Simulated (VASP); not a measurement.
A run of VASP 6.6.1:

Contents of INCAR:

```
ALGO = Normal
DIPOL = 0.5 0.5 0.500
EDIFF = 1E-6
ENCUT = 400
GGA = PE
GGA_COMPAT = F
IDIPOL = 3
ISIF = 2
ISMEAR = 0
IVDW = 12
LASPH = T
LCHARG = T
LDIPOL = T
LELF = T
LREAL = F
LVACPOTAV = T
LVHAR = T
LWAVE = F
NBANDS = 16
NELM = 120
NELMDL = -8
PREC = Accurate
SIGMA = 0.02
```

File KPOINTS:

```
k-points
0
Gamma
  9 9 1
```

The input POSCAR:

```
GaAs
1.0
    3.8370000000      0.0000000000      0.0000000000
   -1.9185000000      3.3229394743      0.0000000000
    0.0000000000      0.0000000000     28.0000000000
Ga As
1 1
Direct
    0.3333333333      0.6666666667      0.5000000000
    0.6666666667      0.3333333333      0.5000000000
```

Potentials or basis: VASP PAW PBE potentials, release 64 (Ga_d, As).

Run with:

```bash
$ cat potpaw_PBE.64/Ga_d/POTCAR potpaw_PBE.64/As/POTCAR > POTCAR
$ mpirun -np 1 vasp_std > vasp.out
```

Hardware: 1 thread of Intel Xeon 8481C (shared host).

How long does it take, and how much memory?

Run time: 4.4 min on 1 thread of Intel Xeon 8481C, with other jobs on the host, peak memory 0.39 GiB. Counts: scf iterations 25, k points 12.
